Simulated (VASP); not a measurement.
# CdO (Fm-3m) in VASP: settings compared

CdO is run at these levels: PBE+D3(BJ), BLYP; tasks: single point.

All numbers are computed with VASP 6.6.1; they aren't measurements. Logs are shortened: lines on timing, memory, paths and dates and some standing lists are left out, and cuts for length are marked.

## 1. The cell of the first run

The structure is cubic, space group Fm-3m (No. 225). The conventional cell has a = 4.667 Å, b = 4.667 Å, c = 4.667 Å, α = 90.00°, β = 90.00°, γ = 90.00°. Cd (site symmetry m-3m) has 6 O at 2.33 Å within 3.1 Å. O (site symmetry m-3m) has 6 Cd at 2.33 Å within 3.1 Å.

## 2. Single point, PBE+D3(BJ)

The input, INCAR:

```
PREC = Accurate ; ENCUT = 600
EDIFF = 1E-6 ; ISMEAR = -1
SIGMA = 0.05 ; LREAL = F
LASPH = T ; NELM = 120
ALGO = Normal ; ISIF = 2
LWAVE = F ; LCHARG = F
GGA = PE ; IVDW = 12
NBANDS = 16 ; GGA_COMPAT = F
```

The input, KPOINTS:

```
Automatic mesh
0
Gamma
  10 10 10
```

The input, POSCAR:

```
CdO
1.0
    0.0000000000      2.3337310685      2.3337310685
    2.3337310685      0.0000000000      2.3337310685
    2.3337310685      2.3337310685      0.0000000000
Cd O
1 1
Direct
    0.0000000000      0.0000000000      0.0000000000
    0.5000000000      0.5000000000      0.5000000000
```

Potentials or basis: VASP PAW PBE potentials, release 64 (Cd, O).

Command:

```bash
$ cat potpaw_PBE.64/Cd/POTCAR potpaw_PBE.64/O/POTCAR > POTCAR
$ mpirun -np 1 vasp_std > vasp.out
```

OUTCAR:

```text
PREC = Accurate
   ENCUT = 600
   EDIFF = 1E-6
   ISMEAR = -1
   LREAL = F
   LASPH = T
   NELM = 120
   ISIF = 2
   GGA = PE
   IVDW = 12
 IVDW          = 12

 ion  position               nearest neighbor table
   1  0.000  0.000  0.000-   2 2.33   2 2.33   2 2.33   2 2.33   2 2.33   2 2.33
   2  0.500  0.500  0.500-   1 2.33   1 2.33   1 2.33   1 2.33   1 2.33   1 2.33

  LATTYP: Found a face centered cubic cell.
 ALAT       =     4.6674621370

  Lattice vectors:

 A1 = (   0.0000000000,   2.3337310685,   2.3337310685)
 A2 = (   2.3337310685,   0.0000000000,   2.3337310685)
 A3 = (   2.3337310685,   2.3337310685,   0.0000000000)

Analysis of symmetry for initial positions (statically):
=====================================================================
 Subroutine PRICEL returns:
 Original cell was already a primitive cell.

 Routine SETGRP: Setting up the symmetry group for a
 face centered cubic supercell.

 Subroutine GETGRP returns: Found 48 space group operations
 (whereof 48 operations were pure point group operations)
 out of a pool of 48 trial point group operations.

The static configuration has the point symmetry O_h .

Analysis of symmetry for dynamics (positions and initial velocities):
=====================================================================
 Subroutine PRICEL returns:
 Original cell was already a primitive cell.

 Routine SETGRP: Setting up the symmetry group for a
 face centered cubic supercell.

 Subroutine GETGRP returns: Found 48 space group operations
 (whereof 48 operations were pure point group operations)
 out of a pool of 48 trial point group operations.

The dynamic configuration has the point symmetry O_h .

 Subroutine INISYM returns: Found 48 space group operations
 (whereof 48 operations are pure point group operations),
 and found     1 'primitive' translations

----------------------------------------------------------------------------------------

                                     Primitive cell

  volume of cell :      25.4204

  direct lattice vectors                    reciprocal lattice vectors
     0.000000000  2.333731069  2.333731069    -0.214249194  0.214249194  0.214249194
     2.333731069  0.000000000  2.333731069     0.214249194 -0.214249194  0.214249194
     2.333731069  2.333731069  0.000000000     0.214249194  0.214249194 -0.214249194

  length of vectors
     3.300394128  3.300394128  3.300394128     0.371090489  0.371090489  0.371090489

  position of ions in fractional coordinates (direct lattice)
     0.000000000  0.000000000  0.000000000
     0.500000000  0.500000000  0.500000000

  ion indices of the primitive-cell ions
   primitive index   ion index
                 1           1
                 2           2

----------------------------------------------------------------------------------------

 KPOINTS: Automatic mesh

Automatic generation of k-mesh.
 Grid dimensions read from file:
 generate k-points for:   10   10   10

 Generating k-lattice:

  Cartesian coordinates                     Fractional coordinates (reciprocal lattice)
    -0.021424919  0.021424919  0.021424919     0.100000000  0.000000000  0.000000000
     0.021424919 -0.021424919  0.021424919     0.000000000  0.100000000  0.000000000
     0.021424919  0.021424919 -0.021424919     0.000000000  0.000000000  0.100000000

  Length of vectors
     0.037109049  0.037109049  0.037109049

  Shift w.r.t. Gamma in fractional coordinates (k-lattice)
     0.000000000  0.000000000  0.000000000

 Subroutine IBZKPT returns following result:
 ===========================================

 Found     47 irreducible k-points:

 Following reciprocal coordinates:
            Coordinates               Weight
  0.000000  0.000000  0.000000      1.000000
  0.100000  0.000000  0.000000      8.000000
  0.200000  0.000000  0.000000      8.000000
  0.300000  0.000000  0.000000      8.000000
  0.400000  0.000000  0.000000      8.000000
  0.500000  0.000000  0.000000      4.000000
[... 16 lines left out ...]
  0.300000  0.300000  0.000000      6.000000
  0.400000  0.300000  0.000000     24.000000
 [... further k-points ...]
   k-points           NKPTS =     47   k-points in BZ     NKDIM =     47   number of bands    NBANDS=     16
   number of dos      NEDOS =    301   number of ions     NIONS =      2
   total plane-waves  NPLWV =  21952
   dimension x,y,z NGX =    28 NGY =   28 NGZ =   28
   dimension x,y,z NGXF=    56 NGYF=   56 NGZF=   56
   ions per type =               1   1
   NGX,Y,Z   is equivalent  to a cutoff of  14.10, 14.10, 14.10 a.u.
   NGXF,Y,Z  is equivalent  to a cutoff of  28.21, 28.21, 28.21 a.u.
 SYSTEM =  unknown system
   PREC   = accura    normal or accurate (medium, high low for compatibility)
   ISTART =      0    job   : 0-new  1-cont  2-samecut
   ICHARG =      2    charge: 1-file 2-atom 10-const
   ISPIN  =      1    spin polarized calculation?
   LNONCOLLINEAR =      F non collinear calculations
   LSORBIT =      F    spin-orbit coupling
   LASPH  =      T    aspherical Exc in radial PAW
   ENCUT  =  600.0 eV  44.10 Ry    6.64 a.u.   6.59  6.59  6.59*2*pi/ulx,y,z
   NELM   =    120;   NELMIN=  2; NELMDL= -5     # of ELM steps
   EDIFF  = 0.1E-05   stopping-criterion for ELM
   LREAL  =      F    real-space projection
   EDIFFG = 0.1E-04   stopping-criterion for IOM
   NSW    =      0    number of steps for IOM
   IBRION =     -1    ionic relax: 0-MD 1-quasi-New 2-CG
   NFREE  =      0    steps in history (QN), initial steepest desc. (CG)
   ISIF   =      2    stress and relaxation
   ISYM   =      2    0-nonsym 1-usesym 2-fastsym
   POTIM  = 0.5000    time-step for ionic-motion
   TEBEG  =    0.0;   TEEND  =   0.0 temperature during run
   PSTRESS=    0.0 pullay stress
   NELECT =      18.0000    total number of electrons
   NUPDOWN=      -1.0000    fix difference up-down
   EMIN   =  10.00;   EMAX   =-10.00  energy-range for DOS
   EFERMI =   0.00;   METHOD = LEGACY
   ISMEAR =    -1;   SIGMA  =   0.05  broadening in eV -4-tet -1-fermi 0-gaus
   EFERMI_NEDOS =   21; number of points for ismear=-14 and -15
   IALGO  =     38    algorithm
   IMIX   =      4    mixing-type and parameters
     AMIX     =   0.40;   BMIX     =  1.00
     AMIX_MAG =   1.60;   BMIX_MAG =  1.00
  volume/ion in A,a.u.               =      12.71        85.77
  Fermi-wavevector in a.u.,A,eV,Ry     =   1.459167  2.757425 28.969075  2.129167
  Thomas-Fermi vector in A             =   2.575766
   LORBIT       =      0    0 simple, 1 ext, 2 COOP (PROOUT), +10 PAW based schemes
   GGA     = PE    functional components
   LHFCALC =     F    Hartree Fock is set to
   AEXX    =    0.0000 exact exchange contribution
   IVDW    =    12    specifies the selected vdW correction
   LEPSILON=     F    determine dielectric tensor
   LRPA    =     F    only Hartree local field effects (RPA)
 non-spin polarized calculation
  energy-cutoff  :      600.00
  volume of cell :       25.42
 maximum number of plane-waves:       875
 NGX is ok and might be reduce to    28
   NGX = 13   NGY = 13   NGZ = 13

 number of electron      18.0000003 magnetization

 Free energy of the ion-electron system (eV)
  ---------------------------------------------------
  ext. energy  EPLUGINS =         0.00000000
  ---------------------------------------------------
  free energy    TOTEN  =        -7.66820626 eV

  energy without entropy =       -7.66767382  energy(sigma->0) =       -7.66794004

 E-fermi :   2.3969     XC(G=0): -11.8131

 val. band max:        2.2339195270   @ k =   0.5000   0.0000   0.0000
 cond. band min:       2.8645085752   @ k =   0.1000   0.0000   0.0000
 fundamental gap:      0.6305890482
 Fermi energy:         2.3968809004

 k-point     1 :       0.0000    0.0000    0.0000
  band No.  band energies     occupation
      1     -15.2882      2.00000
      2      -4.5121      2.00000
      3      -4.5121      2.00000
      4      -4.5121      2.00000
      5      -4.1922      2.00000
      6      -4.1922      2.00000
[... 8 lines left out ...]
     15      20.7126      0.00000
     16      20.7126      0.00000

 k-point     2 :       0.1000    0.0000    0.0000
  band No.  band energies     occupation
      1     -15.2159      2.00000
      2      -4.5565      2.00000
      3      -4.4954      2.00000
      4      -4.4954      2.00000
      5      -4.2648      2.00000
      6      -4.2648      2.00000
[... 8 lines left out ...]
     15      20.9245      0.00000
     16      20.9245      0.00000

 k-point     3 :       0.2000    0.0000    0.0000
  band No.  band energies     occupation
      1     -15.0200      2.00000
      2      -4.7247      2.00000
      3      -4.6229      2.00000
      4      -4.6229      2.00000
      5      -4.2588      2.00000
      6      -4.2588      2.00000
[... 8 lines left out ...]
     15      21.5253      0.00000
     16      21.5253      0.00000

 k-point     4 :       0.3000    0.0000    0.0000
  band No.  band energies     occupation
      1     -14.7625      2.00000
      2      -5.0488      2.00000
      3      -4.8781      2.00000
      4      -4.8781      2.00000
      5      -4.1145      2.00000
      6      -4.1145      2.00000
[... 8 lines left out ...]
     15      22.4829      0.00000
     16      22.4829      0.00000
[... 324 lines left out ...]
 k-point    22 :      -0.2000    0.2000    0.0000
  band No.  band energies     occupation
      1     -14.7211      2.00000
      2      -5.0324      2.00000
      3      -4.9082      2.00000
      4      -4.7315      2.00000
      5      -4.2413      2.00000
      6      -3.9257      2.00000
[... 8 lines left out ...]
     15      21.9339      0.00000
     16      23.2651      0.00000

 k-point    23 :       0.3000    0.3000    0.0000
  band No.  band energies     occupation
      1     -14.7581      2.00000
      2      -4.8332      2.00000
      3      -4.8075      2.00000
      4      -4.1401      2.00000
      5      -4.1401      2.00000
      6      -4.0099      2.00000
[... 8 lines left out ...]
     15      26.7452      0.00000
     16      26.8876      0.00000

 k-point    24 :       0.4000    0.3000    0.0000
  band No.  band energies     occupation
      1     -14.6604      2.00000
      2      -4.8928      2.00000
      3      -4.6249      2.00000
      4      -4.2135      2.00000
      5      -4.0265      2.00000
      6      -3.8899      2.00000
[... 8 lines left out ...]
     15      26.3170      0.00000
     16      26.7237      0.00000

 [... further k-points ...]

------------------------ aborting loop because EDIFF is reached ----------------------------------------

 Edisp (eV)   -0.59983

 E8    (eV) :    -0.2407

  FORCE on cell =-STRESS in cart. coord.  units (eV):
  Direction    XX          YY          ZZ          XY          YZ          ZX
  --------------------------------------------------------------------------------------
  -------------------------------------------------------------------------------------
  Total       1.11393     1.11393     1.11393     0.00000     0.00000    -0.00000
  in kB      70.20774    70.20774    70.20774     0.00000     0.00000    -0.00000
  external pressure =       70.21 kB  Pullay stress =        0.00 kB

 VOLUME and BASIS-vectors are now :
 -----------------------------------------------------------------------------
  energy-cutoff  :      600.00
  volume of cell :       25.42
      direct lattice vectors                 reciprocal lattice vectors
     0.000000000  2.333731069  2.333731069    -0.214249194  0.214249194  0.214249194
     2.333731069  0.000000000  2.333731069     0.214249194 -0.214249194  0.214249194
     2.333731069  2.333731069  0.000000000     0.214249194  0.214249194 -0.214249194

 POSITION                                       TOTAL-FORCE (eV/Angst)
 -----------------------------------------------------------------------------------
      0.00000      0.00000      0.00000         0.000000      0.000000      0.000000
      2.33373      2.33373      2.33373        -0.000000     -0.000000     -0.000000
 -----------------------------------------------------------------------------------
    total drift:                                0.000000      0.000000      0.000000

  FREE ENERGIE OF THE ION-ELECTRON SYSTEM (eV)
  ---------------------------------------------------
  free  energy   TOTEN  =        -8.2680394783 eV

  energy  without entropy=       -8.2675070342  energy(sigma->0) =       -8.26777326
```

It took 43 s on 1 thread of AMD EPYC 7R43 (Zen 3), shared host; peak memory 0.15 GiB.

Results:

* Free energy: -8.2680 eV
* Pressure: 7.0 GPa
* Band gap on the k mesh: zero (bands 9 and 10 overlap by 0.39 eV)
* Dispersion energy per atom: -0.300 eV

Levels at points of the mesh, in eV from the Fermi level:
| k point | band 6 | band 7 | band 8 | band 9 | band 10 | band 11 | band 12 | band 13 |
| --- | --- | --- | --- | --- | --- | --- | --- | --- |
| (0.00, 0.00, 0.00) | -6.59 | -1.57 | -1.57 | -1.57 | -0.55 | 14.86 | 17.01 | 17.01 |
| (0.50, 0.00, 0.00) | -6.33 | -4.02 | -0.16 | -0.16 | 4.29 | 7.30 | 11.90 | 11.90 |
| (0.50, 0.50, 0.00) | -5.84 | -4.64 | -2.57 | -2.57 | 3.81 | 8.48 | 11.13 | 13.37 |

Caveat: the cell stands under pressure; semilocal functionals underestimate gaps, so a narrow gap can read as zero.

## 3. Single point, PBE+D3(BJ)

This run uses another cell than the first one, of 12.97 Å³/atom.

The input, INCAR:

```
PREC = Accurate ; ENCUT = 600
EDIFF = 1E-6 ; ISMEAR = -1
SIGMA = 0.05 ; LREAL = False
LASPH = True ; NELM = 120
ALGO = Normal ; ISIF = 2
LWAVE = False ; LCHARG = False
GGA = PE ; IVDW = 12
NBANDS = 16 ; GGA_COMPAT = False
```

KPOINTS is that of step 2.

The input, POSCAR:

```
CdO
1.0
    0.0000000000      2.3495000000      2.3495000000
    2.3495000000      0.0000000000      2.3495000000
    2.3495000000      2.3495000000      0.0000000000
Cd O
1 1
Direct
    0.0000000000      0.0000000000      0.0000000000
    0.5000000000      0.5000000000      0.5000000000
```

Potentials or basis: VASP PAW PBE potentials, release 64 (Cd, O).

Command:

```bash
$ cat potpaw_PBE.64/Cd/POTCAR potpaw_PBE.64/O/POTCAR > POTCAR
$ mpirun -np 1 vasp_std > vasp.out
```

OUTCAR:

```text
PREC = Accurate
   ENCUT = 600
   EDIFF = 1E-6
   ISMEAR = -1
   LREAL = False
   LASPH = True
   NELM = 120
   ISIF = 2
   GGA = PE
   IVDW = 12
 IVDW          = 12

 ion  position               nearest neighbor table
   1  0.000  0.000  0.000-   2 2.35   2 2.35   2 2.35   2 2.35   2 2.35   2 2.35
   2  0.500  0.500  0.500-   1 2.35   1 2.35   1 2.35   1 2.35   1 2.35   1 2.35

  LATTYP: Found a face centered cubic cell.
 ALAT       =     4.6990000000

  Lattice vectors:

[... 643 lines left out ...]

 Edisp (eV)   -0.58788

 E8    (eV) :    -0.2360

  FORCE on cell =-STRESS in cart. coord.  units (eV):
  Direction    XX          YY          ZZ          XY          YZ          ZX
  --------------------------------------------------------------------------------------
  -------------------------------------------------------------------------------------
  Total       0.60610     0.60610     0.60610     0.00000     0.00000     0.00000
  in kB      37.43657    37.43657    37.43657     0.00000     0.00000     0.00000
  external pressure =       37.44 kB  Pullay stress =        0.00 kB

 VOLUME and BASIS-vectors are now :
 -----------------------------------------------------------------------------
  energy-cutoff  :      600.00
  volume of cell :       25.94
      direct lattice vectors                 reciprocal lattice vectors
     0.000000000  2.349500000  2.349500000    -0.212811236  0.212811236  0.212811236
     2.349500000  0.000000000  2.349500000     0.212811236 -0.212811236  0.212811236
     2.349500000  2.349500000  0.000000000     0.212811236  0.212811236 -0.212811236

 POSITION                                       TOTAL-FORCE (eV/Angst)
 -----------------------------------------------------------------------------------
      0.00000      0.00000      0.00000        -0.000000     -0.000000      0.000000
      2.34950      2.34950      2.34950         0.000000      0.000000     -0.000000
 -----------------------------------------------------------------------------------
    total drift:                                0.000000      0.000000      0.000000

  FREE ENERGIE OF THE ION-ELECTRON SYSTEM (eV)
  ---------------------------------------------------
  free  energy   TOTEN  =        -8.2864729406 eV

  energy  without entropy=       -8.2859344054  energy(sigma->0) =       -8.28620367
```

stdout:

```text
POSCAR found type information on POSCAR CdO
 POSCAR found :  2 types and       2 ions
 scaLAPACK will be used
 LDA part: xc-table for (Slater+PW92), standard interpolation
 POSCAR, INCAR and KPOINTS ok, starting setup
 FFT: planning ... GRIDC
 FFT: planning ... GRID_SOFT
 FFT: planning ... GRID
 WAVECAR not read
 entering main loop
```

Wall time 41 s (1 thread of AMD EPYC 7R43 (Zen 3), shared host); peak memory 0.14 GiB.

Results:

```yaml
Free_energy: -8.2865 eV
Pressure: 3.7 GPa
Band_gap_on_the_k_mesh: zero (bands 9 and 10 overlap by 0.43 eV)
Dispersion_energy_per_atom: -0.294 eV
```

Caveat: the cell stands under pressure; semilocal functionals underestimate gaps, so a narrow gap can read as zero.

(Part 1 of 2 ends here.)
